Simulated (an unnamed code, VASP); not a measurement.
## One calculation of Ru, two programs

```
CELL_PARAMETERS angstrom
2.73511 0.00000 0.00000
1.36756 2.36868 0.00000
0.00000 0.00000 4.31180
ATOMIC_POSITIONS crystal
Ru 0.00000 0.00000 0.10000
Ru 0.33333 0.33333 0.60000
```

Alike in both runs: functional RPBE; k mesh 24 × 24 × 14; occupations gaussian, width 0.1 eV; no spin polarisation.

The unnamed code relaxed the structure, and its values are those at the end. VASP's run is a single point on that final structure, the one shown.

```csv
,VASP,unnamed code
version,VASP 6.6.1,unnamed code
potentials or method,"VASP PAW PBE potentials, release 64 (Ru_pv)","scalar-relativistic, plane waves, PAW"
plane-wave cutoff (eV),520,420
valence electrons in the cell,28,32
```

```tsv
	VASP	unnamed code	unnamed code less VASP
pressure (GPa)	-0.1	0.0	+0.07
```

VASP's potentials were made for PBE, not for RPBE. The functional is the same, so the differences come from potentials, cutoffs and numerics. VASP's potentials hold 28 valence electrons a cell and the unnamed code's 32, so a difference there can come from the potentials and not from the codes.

Time and hardware:

|  | unnamed code | VASP |
| --- | --- | --- |
| wall time | 8.4 s | not given |
| run on | 4 threads | 1 core |
| processor | AMD EPYC 9R45 (Zen 5) | Intel Xeon 8481C |
| launch command | `dft run input.yaml --threads 4 --pin off --max-ram 8192MiB --backend cpu --events-out ev --progress --plain --runs-dir out` | `mpirun -np 1 vasp_std > vasp.out` |

Each time is that of a single run on a shared host, so it is rough. The unnamed code's time covers its whole relaxation, of 6 steps. The unnamed code was a development build.
